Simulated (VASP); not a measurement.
# Si62P (a cell with a defect) in VASP: single point with PBE

Aim: the single point of Si62P (a cell with a defect) with PBE.

All numbers are computed with VASP 6.6.1; they aren't measurements. Logs are shortened: lines on timing, memory, paths and dates and some standing lists are left out, and cuts for length are marked.

## Step 1: The cell of the first run

The cell holds a defect, 63 atoms: a = 10.860 Å, b = 10.860 Å, c = 10.860 Å, α = 90.00°, β = 90.00°, γ = 90.00°.

## Step 2: Single point, PBE

Input file INCAR:

```
PREC = Accurate
ENCUT = 520
EDIFF = 1E-6
ISMEAR = 0
SIGMA = 0.02
LREAL = Auto
LASPH = True
NELM = 80
ALGO = Normal
ISIF = 2
LWAVE = False
LCHARG = False
GGA = PE
NBANDS = 164
NELECT = 254.0
```

Input file KPOINTS:

```
Automatic mesh
0
Gamma
  1 1 1
```

Input file POSCAR:

```
Si62P
1.0
   10.8600000000      0.0000000000      0.0000000000
    0.0000000000     10.8600000000      0.0000000000
    0.0000000000      0.0000000000     10.8600000000
Si P
62 1
Direct
    0.4999953039      0.0006517495     -0.0011360958
    0.6184979742      0.1328526703      0.1256769797
    0.7501646409      0.2516812155      0.0023218232
    0.8732909761      0.3820679558      0.1342452118
    0.7503101289      0.0076419890      0.2412648250
    0.8755529466      0.1255824125      0.3743225599
    0.0066607735     -0.0007672192     -0.0079446593
    0.1251649171      0.1260439227      0.1242573665
    0.2505894107      0.2505427256      0.0003352670
    0.3733712707      0.3776552486      0.1276481584
    0.5031931860      0.4945624309      0.0002668508
    0.6282226519      0.6247570902      0.1279848987
    0.7496086556      0.7505857274     -0.0006709945
    0.8748501842      0.8836457643      0.1172688766
    0.2521937385      0.0016011971      0.2492487109
    0.3867425414      0.1142890424      0.3798412523
    0.4984237569      0.2557498158      0.2561709945
    0.6298562615      0.3823318600      0.3801330571
    0.7571336096      0.5159453959      0.2657920810
    0.5185708103     -0.0196950276      0.4968476059
    0.6265988029      0.1201064457      0.6235179558
    0.7507636280      0.2497659300      0.5016494475
    0.8771558932      0.3792525783      0.6214712707
    0.7518692449     -0.0093346225      0.7428426335
    0.8749958564      0.1225894107      0.8732271639
   -0.0014397790      0.5013918969      0.0048029466
    0.1065866483      0.6280596685      0.1446079190
    0.2384169429      0.7450670350      0.0106231123
    0.3729679558      0.8756604972      0.1233080110
    0.0013251381      0.2514302947      0.2510433702
    0.1324942910      0.3675901473      0.3793982505
    0.2468575506      0.5015825967      0.2540826888
    0.3772754144      0.6259141805      0.3761813996
    0.5003105893      0.7502283610      0.2472855433
    0.6503490792      0.8606280847      0.3614151013
   -0.0030593002     -0.0030718232      0.5001506446
    0.1219676796      0.1246415285      0.6303492634
    0.2568185083      0.2399406998      0.5031674033
    0.3776641805      0.3762395948      0.6251610497
    0.5049564457      0.5072366483      0.5058013812
    0.6272238490      0.6387192449      0.6294458564
    0.8680320442      0.8591249540      0.6089642726
    0.2517894107     -0.0027394107      0.7472558932
    0.3745720074      0.1245752302      0.8743656538
    0.5006443831      0.2473717311      0.7481534991
    0.6292732044      0.3731716390      0.8713343462
    0.7480071823      0.5034365562      0.7456576427
    0.8743977901      0.6232618785      0.8751422652
   -0.0251902394      0.7634964088      0.2642854512
    0.1248521179      0.8776242173      0.3746818600
   -0.0020700737      0.4954672192      0.4861792818
    0.1202017495      0.6191063536      0.6176697053
    0.2478865562      0.7487264273      0.4989959484
    0.3783030387      0.8708282689      0.6233264273
   -0.0041109576      0.2535770718      0.7517385820
    0.1245175875      0.3767566298      0.8775399632
    0.2474957643      0.4997490792      0.7486699816
    0.3683418969      0.6217449355      0.8849680479
    0.4926669429      0.7455129834      0.7573184162
    0.6238371087      0.8738650092      0.8734801105
   -0.0046944751      0.7447776243      0.7425762431
    0.1267369245      0.8687376611      0.8691610497
    0.8125794659      0.7189640884      0.4059515654
```

Potentials or basis: VASP PAW PBE potentials, release 64 (Si, P).

Launch:

```bash
$ cat potpaw_PBE.64/Si/POTCAR potpaw_PBE.64/P/POTCAR > POTCAR
$ mpirun -np 1 vasp_gam > vasp.out
```

OUTCAR:

```text
PREC = Accurate
   ENCUT = 520
   EDIFF = 1E-6
   ISMEAR = 0
   LREAL = Auto
   LASPH = True
   NELM = 80
   ISIF = 2
   GGA = PE
   NELECT = 254.0

 ion  position               nearest neighbor table
   1  0.500  0.001  0.999-  44 2.34  60 2.36  29 2.36   2 2.37
   2  0.618  0.133  0.126-   5 2.34  17 2.34   3 2.35   1 2.37
   3  0.750  0.252  0.002-  46 2.34   2 2.35  25 2.40   4 2.42
   4  0.873  0.382  0.134-  26 2.35  30 2.36  19 2.40   3 2.42
   5  0.750  0.008  0.241-  35 2.33  14 2.34   2 2.34   6 2.36
   6  0.876  0.126  0.374-  30 2.35  36 2.36  22 2.36   5 2.36
[... 32 lines left out ...]
  39  0.378  0.376  0.625-  45 2.35  57 2.37  40 2.37  38 2.38
  40  0.505  0.507  0.506-  18 2.35  33 2.36  41 2.37  39 2.37
  41  0.627  0.639  0.629-  59 2.33  47 2.34  40 2.37
  42  0.868  0.859  0.609-  61 2.36  36 2.37  24 2.40  63 2.75
  43  0.252  0.997  0.747-  37 2.35  62 2.35  54 2.36  44 2.37
  44  0.375  0.125  0.874-   1 2.34  45 2.35   9 2.36  43 2.37
  45  0.501  0.247  0.748-  39 2.35  44 2.35  46 2.37  21 2.37
  46  0.629  0.373  0.871-   3 2.34  47 2.35  11 2.36  45 2.37
  47  0.748  0.503  0.746-  41 2.34  46 2.35  48 2.36  23 2.37
  48  0.874  0.623  0.875-  61 2.35  26 2.36  47 2.36  13 2.36
  49  0.975  0.763  0.264-  14 2.33  50 2.37  63 2.39  27 2.43
  50  0.125  0.878  0.375-  36 2.34  53 2.36  15 2.36  49 2.37
  51  0.998  0.495  0.486-  31 2.33  23 2.34  52 2.37
  52  0.120  0.619  0.618-  61 2.35  53 2.36  51 2.37  57 2.37
  53  0.248  0.749  0.499-  33 2.35  52 2.36  50 2.36  54 2.36
  54  0.378  0.871  0.623-  59 2.35  43 2.36  53 2.36  20 2.37
  55  0.996  0.254  0.752-  25 2.34  23 2.35  37 2.36  56 2.37
  56  0.125  0.377  0.878-  57 2.35   9 2.35  55 2.37  26 2.37
  57  0.247  0.500  0.749-  56 2.35  39 2.37  52 2.37  58 2.38
  58  0.368  0.622  0.885-  59 2.36  11 2.37  28 2.38  57 2.38
  59  0.493  0.746  0.757-  41 2.33  54 2.35  58 2.36  60 2.36
  60  0.624  0.874  0.873-  13 2.35  24 2.36   1 2.36  59 2.36
  61  0.995  0.745  0.743-  48 2.35  52 2.35  42 2.36  62 2.40
  62  0.127  0.869  0.869-   7 2.34  43 2.35  28 2.37  61 2.40
  63  0.813  0.719  0.406-  35 2.39  49 2.39  42 2.75  19 2.75

  LATTYP: Found a simple cubic cell.
 ALAT       =    10.8600000000

  Lattice vectors:

 A1 = (  10.8600000000,   0.0000000000,   0.0000000000)
 A2 = (   0.0000000000,  10.8600000000,   0.0000000000)
 A3 = (   0.0000000000,   0.0000000000,  10.8600000000)

Analysis of symmetry for initial positions (statically):
=====================================================================
 Subroutine PRICEL returns:
 Original cell was already a primitive cell.

 Routine SETGRP: Setting up the symmetry group for a
 simple cubic supercell.

 Subroutine GETGRP returns: Found  1 space group operations
 (whereof  1 operations were pure point group operations)
 out of a pool of 48 trial point group operations.

The static configuration has the point symmetry C_1 .

Analysis of symmetry for dynamics (positions and initial velocities):
=====================================================================
 Subroutine PRICEL returns:
 Original cell was already a primitive cell.

 Routine SETGRP: Setting up the symmetry group for a
 simple cubic supercell.

 Subroutine GETGRP returns: Found  1 space group operations
 (whereof  1 operations were pure point group operations)
 out of a pool of 48 trial point group operations.

The dynamic configuration has the point symmetry C_1 .

 Subroutine INISYM returns: Found  1 space group operations
 (whereof  1 operations are pure point group operations),
 and found     1 'primitive' translations

----------------------------------------------------------------------------------------

                                     Primitive cell

  volume of cell :    1280.8241

  direct lattice vectors                    reciprocal lattice vectors
    10.860000000  0.000000000  0.000000000     0.092081031  0.000000000  0.000000000
     0.000000000 10.860000000  0.000000000     0.000000000  0.092081031  0.000000000
     0.000000000  0.000000000 10.860000000     0.000000000  0.000000000  0.092081031

  length of vectors
    10.860000000 10.860000000 10.860000000     0.092081031  0.092081031  0.092081031

  position of ions in fractional coordinates (direct lattice)
     0.499995304  0.000651750  0.998863904
     0.618497974  0.132852670  0.125676980
     0.750164641  0.251681215  0.002321823
     0.873290976  0.382067956  0.134245212
     0.750310129  0.007641989  0.241264825
     0.875552947  0.125582413  0.374322560
[... 55 lines left out ...]
     0.126736925  0.868737661  0.869161050
     0.812579466  0.718964088  0.405951565

  ion indices of the primitive-cell ions
   primitive index   ion index
                 1           1
                 2           2
                 3           3
                 4           4
                 5           5
                 6           6
[... 55 lines left out ...]
                62          62
                63          63

----------------------------------------------------------------------------------------

 KPOINTS: Automatic mesh

Automatic generation of k-mesh.
 Grid dimensions read from file:
 generate k-points for:    1    1    1

 Generating k-lattice:

  Cartesian coordinates                     Fractional coordinates (reciprocal lattice)
     0.092081031  0.000000000  0.000000000     1.000000000  0.000000000  0.000000000
     0.000000000  0.092081031  0.000000000     0.000000000  1.000000000  0.000000000
     0.000000000  0.000000000  0.092081031     0.000000000  0.000000000  1.000000000

  Length of vectors
     0.092081031  0.092081031  0.092081031

  Shift w.r.t. Gamma in fractional coordinates (k-lattice)
     0.000000000  0.000000000  0.000000000

 Subroutine IBZKPT returns following result:
 ===========================================

 Found      1 irreducible k-points:

 Following reciprocal coordinates:
            Coordinates               Weight
  0.000000  0.000000  0.000000      1.000000
   k-points           NKPTS =      1   k-points in BZ     NKDIM =      1   number of bands    NBANDS=    164
   number of dos      NEDOS =    301   number of ions     NIONS =     63
   total plane-waves  NPLWV = 592704
   dimension x,y,z NGX =    84 NGY =   84 NGZ =   84
   dimension x,y,z NGXF=   168 NGYF=  168 NGZF=  168
   ions per type =              62   1
   NGX,Y,Z   is equivalent  to a cutoff of  12.86, 12.86, 12.86 a.u.
   NGXF,Y,Z  is equivalent  to a cutoff of  25.72, 25.72, 25.72 a.u.
 SYSTEM =  unknown system
   PREC   = accura    normal or accurate (medium, high low for compatibility)
   ISTART =      0    job   : 0-new  1-cont  2-samecut
   ICHARG =      2    charge: 1-file 2-atom 10-const
   ISPIN  =      1    spin polarized calculation?
   LNONCOLLINEAR =      F non collinear calculations
   LSORBIT =      F    spin-orbit coupling
   LASPH  =      T    aspherical Exc in radial PAW
   ENCUT  =  520.0 eV  38.22 Ry    6.18 a.u.  20.19 20.19 20.19*2*pi/ulx,y,z
   NELM   =     80;   NELMIN=  2; NELMDL= -5     # of ELM steps
   EDIFF  = 0.1E-05   stopping-criterion for ELM
   LREAL  =      T    real-space projection
   EDIFFG = 0.1E-04   stopping-criterion for IOM
   NSW    =      0    number of steps for IOM
   IBRION =     -1    ionic relax: 0-MD 1-quasi-New 2-CG
   NFREE  =      0    steps in history (QN), initial steepest desc. (CG)
   ISIF   =      2    stress and relaxation
   ISYM   =      2    0-nonsym 1-usesym 2-fastsym
   POTIM  = 0.5000    time-step for ionic-motion
   TEBEG  =    0.0;   TEEND  =   0.0 temperature during run
   PSTRESS=    0.0 pullay stress
   NELECT =     254.0000    total number of electrons
   NUPDOWN=      -1.0000    fix difference up-down
   EMIN   =  10.00;   EMAX   =-10.00  energy-range for DOS
   EFERMI =   0.00;   METHOD = LEGACY
   ISMEAR =     0;   SIGMA  =   0.02  broadening in eV -4-tet -1-fermi 0-gaus
   EFERMI_NEDOS =   21; number of points for ismear=-14 and -15
   IALGO  =     38    algorithm
   IMIX   =      4    mixing-type and parameters
     AMIX     =   0.40;   BMIX     =  1.00
     AMIX_MAG =   1.60;   BMIX_MAG =  1.00
  volume/ion in A,a.u.               =      20.33       137.20
  Fermi-wavevector in a.u.,A,eV,Ry     =   0.954677  1.804077 12.400449  0.911407
  Thomas-Fermi vector in A             =   2.083445
   LORBIT       =      0    0 simple, 1 ext, 2 COOP (PROOUT), +10 PAW based schemes
   GGA     = PE    functional components
   LHFCALC =     F    Hartree Fock is set to
   AEXX    =    0.0000 exact exchange contribution
   IVDW    =     0    specifies the selected vdW correction
   LEPSILON=     F    determine dielectric tensor
   LRPA    =     F    only Hartree local field effects (RPA)
 non-spin polarized calculation
 Gauss-broadening in eV      SIGMA  =   0.02
  energy-cutoff  :      520.00
  volume of cell :     1280.82
 maximum number of plane-waves:     17229
 NGX is ok and might be reduce to    84

 number of electron     253.9999996 magnetization

 Free energy of the ion-electron system (eV)
  ---------------------------------------------------
  ext. energy  EPLUGINS =         0.00000000
  ---------------------------------------------------
  free energy    TOTEN  =      -325.74637587 eV

  energy without entropy =     -325.74637587  energy(sigma->0) =     -325.74637587

 E-fermi :   6.0993     XC(G=0):  -9.3701

 val. band max:        5.9755420740   @ k =   0.0000   0.0000   0.0000
 cond. band min:       6.2348370299   @ k =   0.0000   0.0000   0.0000
 fundamental gap:      0.2592949559
 Fermi energy:         6.0993320428

 k-point     1 :       0.0000    0.0000    0.0000
  band No.  band energies     occupation
      1      -6.2576      2.00000
      2      -5.5602      2.00000
      3      -5.1380      2.00000
      4      -5.1173      2.00000
      5      -5.1136      2.00000
      6      -5.0838      2.00000
[... 131 lines left out ...]
    138       6.9148      0.00000
    139       6.9451      0.00000
 [bands above 139 left out]

------------------------ aborting loop because EDIFF is reached ----------------------------------------

  FORCE on cell =-STRESS in cart. coord.  units (eV):
  Direction    XX          YY          ZZ          XY          YZ          ZX
  --------------------------------------------------------------------------------------
  -------------------------------------------------------------------------------------
  Total       14.7475858     18.0160981     18.0137162     -3.3737330     -8.5137134     -3.3627902
  in kB       18.4476920     22.5362600     22.5332805     -4.2201882    -10.6497677     -4.2064998
  external PRESSURE =      21.1724109 kB  Pullay stress =       0.0000000 kB

 VOLUME and BASIS-vectors are now :
 -----------------------------------------------------------------------------
  energy-cutoff  :      520.00
  volume of cell :     1280.82
      direct lattice vectors                 reciprocal lattice vectors
    10.860000000  0.000000000  0.000000000     0.092081031  0.000000000  0.000000000
     0.000000000 10.860000000  0.000000000     0.000000000  0.092081031  0.000000000
     0.000000000  0.000000000 10.860000000     0.000000000  0.000000000  0.092081031

 POSITION                                       TOTAL-FORCE (eV/Angst)
 -----------------------------------------------------------------------------------
      5.42995      0.00708     10.84766         0.000135     -0.000582     -0.000585
      6.71689      1.44278      1.36485         0.003975      0.000367     -0.000365
      8.14679      2.73326      0.02521        -0.001390     -0.001154      0.001087
      9.48394      4.14926      1.45790         0.005095     -0.002704     -0.000791
      8.14837      0.08299      2.62014         0.000873     -0.001734      0.000450
      9.50851      1.36382      4.06514         0.001779      0.002011     -0.001209
[... 55 lines left out ...]
      1.37636      9.43449      9.43909        -0.003623      0.002306     -0.000166
      8.82461      7.80795      4.40863        -0.000481      0.008852     -0.008925
 -----------------------------------------------------------------------------------
    total drift:                               -0.011260      0.006399     -0.009741

  FREE ENERGIE OF THE ION-ELECTRON SYSTEM (eV)
  ---------------------------------------------------
  free  energy   TOTEN  =      -325.7463758698 eV

  energy  without entropy=     -325.7463758698  energy(sigma->0) =     -325.74637587
```

Wall time 6.7 min (1 thread of Oxide Virtual Turin-like, shared host); peak memory 1 GiB.

Results:

* Free energy: -325.7464 eV
* Largest force: 0.013 eV/Å

Forces on the atoms (eV/Å):
```
Si   0.000 -0.001 -0.001
Si   0.004  0.000  0.000
Si  -0.001 -0.001  0.001
Si   0.005 -0.003 -0.001
Si   0.001 -0.002  0.000
Si   0.002  0.002 -0.001
Si  -0.002 -0.001  0.001
Si   0.001  0.003 -0.002
Si   0.002  0.001  0.001
Si   0.002 -0.001 -0.001
Si   0.000 -0.001 -0.001
Si  -0.002  0.003 -0.002
Si  -0.001  0.001 -0.002
Si  -0.001 -0.001 -0.001
Si   0.000  0.000  0.000
Si  -0.001  0.001 -0.001
Si   0.001 -0.001  0.000
Si   0.000 -0.003  0.004
Si  -0.004 -0.003 -0.004
Si  -0.001  0.002  0.000
Si   0.002  0.001  0.000
Si   0.000  0.000 -0.002
Si  -0.003 -0.001  0.002
Si  -0.003  0.002  0.004
Si   0.003  0.001 -0.001
Si  -0.002  0.000  0.001
Si   0.001 -0.005  0.000
Si   0.001 -0.001 -0.004
Si   0.000  0.000 -0.001
Si   0.000 -0.002  0.001
Si   0.000  0.000 -0.001
Si   0.001 -0.002  0.003
Si   0.001  0.001  0.001
Si   0.001 -0.001 -0.001
Si   0.004 -0.003 -0.002
Si  -0.001 -0.001 -0.002
Si   0.000  0.001  0.001
Si  -0.003  0.002 -0.002
Si   0.000  0.001  0.001
Si  -0.002  0.000 -0.001
Si  -0.003 -0.002  0.003
Si   0.004  0.005  0.005
Si   0.000 -0.002 -0.003
Si   0.000 -0.001  0.001
Si   0.001 -0.002 -0.001
Si   0.001  0.002  0.001
Si   0.000  0.000  0.001
Si   0.002 -0.001  0.001
Si  -0.005  0.002  0.005
Si   0.000  0.001  0.002
Si   0.004 -0.004  0.002
Si   0.000  0.001  0.002
Si   0.000  0.000 -0.001
Si  -0.002 -0.001  0.003
Si   0.000  0.001 -0.001
Si   0.000  0.001  0.000
Si  -0.001  0.000 -0.001
Si   0.001  0.001  0.002
Si  -0.001  0.002  0.002
Si  -0.002 -0.002  0.000
Si   0.002 -0.003 -0.001
Si  -0.004  0.002  0.000
P    0.000  0.009 -0.009
```

Levels at points of the mesh, in eV from the Fermi level:
```tsv
k point	band 124	band 125	band 126	band 127	band 128	band 129	band 130	band 131
(0.00, 0.00, 0.00)	-0.79	-0.77	-0.27	-0.12	0.14	0.16	0.34	0.36
```

Caveat: the k points lie up to 0.58 Å⁻¹ apart; the cell carries a net charge on a neutralising background, which shifts energy and pressure; the cell is charged against a uniform background, so pressure and absolute levels hang on convention.
